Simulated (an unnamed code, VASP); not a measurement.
## Two plane-wave programs on Si3Sn

```xyz
4
Lattice="0.0000 -2.8333 -2.8634 -2.8333 0.0000 -2.8634 2.8529 2.8529 -5.7467" Properties=species:S:1:pos:R:3 pbc="T T T"
Sn    0.0014    0.0014   -5.7308
Si    0.0000    0.0000    0.0024
Si   -1.4848   -1.4848   -4.2239
Si    1.5080    1.5080   -4.3895
```

Change from the starting cell: strained cell.

Alike in both runs: functional PBEsol; k mesh 10 × 10 × 6; occupations gaussian, width 0.01 eV; no spin polarisation.

The unnamed code relaxed the structure, and its values are those at the end. VASP's run is a single point on that final structure, the one shown.

|  | VASP | unnamed code |
| --- | --- | --- |
| version | VASP 6.6.1 | unnamed code |
| potentials or method | VASP PAW PBE potentials, release 64 (Sn_d, Si) | scalar-relativistic, plane waves, PAW |
| plane-wave cutoff (eV) | 500 | 420 |
| valence electrons in the cell | 26 | 26 |

```csv
,VASP,unnamed code,unnamed code less VASP
gap on the k mesh at the Fermi level (eV),0.02,0.02,+0.003
least direct gap on the mesh (eV),0.33,0.33,-0.001
pressure (GPa),0.7,0.7,-0.01
rms of the force components (eV/Å),0.006,0.001,-0.0052
```

VASP's potentials were made for PBE, not for PBEsol, and the unnamed code warns of the same on its side. The unnamed code's warnings: stress scf threshold loose.

Time and hardware:

|  | unnamed code | VASP |
| --- | --- | --- |
| wall time | 9.1 s | not given |
| run on | 8 threads | 1 core |
| processor | Intel Xeon Platinum 8259CL (Skylake/Cascade Lake) | virtual AMD Turin |
| launch command | `dft run input.yaml --threads 8 --pin off --max-ram 22528MiB --backend cpu --events-out ev --progress --plain --runs-dir out` | `mpirun -np 1 vasp_std > vasp.out` |

Each run was timed once on a shared host, so it is rough. The unnamed code's time covers its whole relaxation, of 3 steps. The unnamed code was a development build.
